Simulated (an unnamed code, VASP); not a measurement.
# One calculation of Mo, two programs

INCAR

```
SYSTEM = Mo
PREC     = Accurate       ! precision mode
ENCUT    = 520            ! plane-wave cutoff, eV
EDIFF    = 1E-7           ! SCF threshold, eV
ISMEAR   = 0              ! smearing method
SIGMA    = 0.1            ! smearing width, eV
LREAL    = .False.        ! projectors in reciprocal space
LASPH    = .True.         ! aspherical terms in the spheres
NELM     = 80             ! most SCF steps
ALGO     = Fast           ! electronic algorithm
ISIF     = 2              ! what is computed and relaxed
LWAVE    = .False.        ! write WAVECAR
LCHARG   = .True.         ! write CHGCAR
GGA      = PS             ! functional
LELF     = .True.         ! ELF
LVHAR    = .True.       
NBANDS   = 13             ! bands
```

The input KPOINTS:

```
Automatic mesh
0
Gamma
  16 16 16
  0 0 0
```

POSCAR

```
Mo
1.0
   -1.6504611800      1.6033311800      1.6033311800
    1.6504611800     -1.6033311800      1.6033311800
    1.6504611800      1.6033311800     -1.6033311800
Mo
1
Direct
    0.0000000000      0.0000000000      0.0000000000
```

Input for the unnamed code:

```yaml
crystal:
  lattice:
    - [-1.65046118, 1.60333118, 1.60333118]
    - [1.65046118, -1.60333118, 1.60333118]
    - [1.65046118, 1.60333118, -1.60333118]
  atoms:
    - { symbol: Mo, position: [0.0, 0.0, 0.0] }
basis:
  ecutwfc: 420
kpoints:
  mp_grid: { grid: [16, 16, 16] }
hamiltonian:
  xc: pbesol
scf:
  occupations: { method: gaussian, width: 0.1 }
output:
  forces: true
  stress: true
  eigenvalues: true
  populations: true
```

Alike in both runs: task single point; functional PBEsol; k mesh 16 × 16 × 16; occupations gaussian, width 0.1 eV; no spin polarisation.

|  | VASP | unnamed code |
| --- | --- | --- |
| version | VASP 6.6.1 | unnamed code |
| potentials or method | VASP PAW PBE potentials, release 64 (Mo_sv) | scalar-relativistic, plane waves, PAW |
| plane-wave cutoff (eV) | 520 | 420 |
| valence electrons in the cell | 14 | 14 |

|  | VASP | unnamed code | unnamed code less VASP |
| --- | --- | --- | --- |
| gap on the k mesh at the Fermi level (eV) | none | none | - |
| pressure (GPa) | -22.6 | -23.0 | -0.34 |
| traceless stress, the component that is largest in VASP (GPa) | -4.93 | -4.92 | +0.006 |

VASP's potentials were made for PBE, not for PBEsol. A gap of «none» marks a metal or a gap that the smearing closes.

Cost of the runs:

|  | unnamed code | VASP |
| --- | --- | --- |
| wall time | 5.4 s | not given |
| run on | 1 thread | 1 core |
| processor | not recorded | virtual AMD Turin |
| launch command | `dft run input.yaml --threads 1 --pin off --max-ram 1331MiB --backend cpu --events-out ev --progress --plain --runs-dir out` | `mpirun -np 1 vasp_std > vasp.out` |

Each run was timed once on a host shared with other jobs, which can slow it. A run may also have computed things that aren't shown. The unnamed code was a development build.
